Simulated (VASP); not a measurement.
# NdH3: single point with PBE

Crystal: NdH3.

```
CELL_PARAMETERS angstrom
-1.77763 1.77763 3.53936
1.77763 -1.77763 3.53936
1.77763 1.77763 -3.53936
ATOMIC_POSITIONS crystal
Nd 0.00000 0.00000 0.00000
H 0.75000 0.25000 0.50000
H 0.25000 0.75000 0.50000
H 0.50000 0.50000 0.00000
```

The cell was built from a structure type or drawn by symmetry, and may not be a known phase.

| Item | Value |
| --- | --- |
| Program | VASP 6.6.1 |
| Task | single point |
| Functional | PBE |
| Potentials or basis | VASP PAW PBE potentials, release 64 (Nd_3, H), 4f in core |
| Cutoff | 500 eV |
| k mesh | 6 × 6 × 6 |
| Occupations | gaussian, width 0.1 eV |
| Spin | no spin polarisation |
| Dipole correction | no |
| Mended | yes |
| Further INCAR settings | ALGO = Normal; EDIFF = 1e-06; NBANDS = 15 |

```yaml
Pressure: -6.9 GPa
```

Stress tensor (GPa, compression positive):
```
 -2.98   0.00   0.00
  0.00  -2.98   0.00
  0.00   0.00 -14.70
```

Levels at points of the mesh, in eV from the Fermi level:
```csv
k point,band 5,band 6,band 7,band 8,band 9,band 10
"(0.00, 0.00, 0.00)",-7.12,-1.82,-0.01,0.03,2.58,2.58
"(0.50, 0.00, 0.00)",-4.54,-3.36,-0.61,0.13,2.32,4.10
"(0.50, 0.50, 0.00)",-4.59,-4.00,-1.94,2.78,3.09,4.98
"(0.50, 0.50, 0.50)",-4.74,-3.83,-2.69,4.75,4.75,5.20
```

It took 9.2 s on 1 thread of Intel(R) Xeon(R) 6975P-C (Granite Rapids), on a shared host, peak memory 0.18 GiB.

Caveat: the cell stands under tension; spin-orbit coupling is left out, which moves the levels of the heavy elements; the 4f electrons are frozen in the core, so they carry no moment and show no levels. Spin polarisation is off, so any magnetic state and its effect on volume and gap are missing.
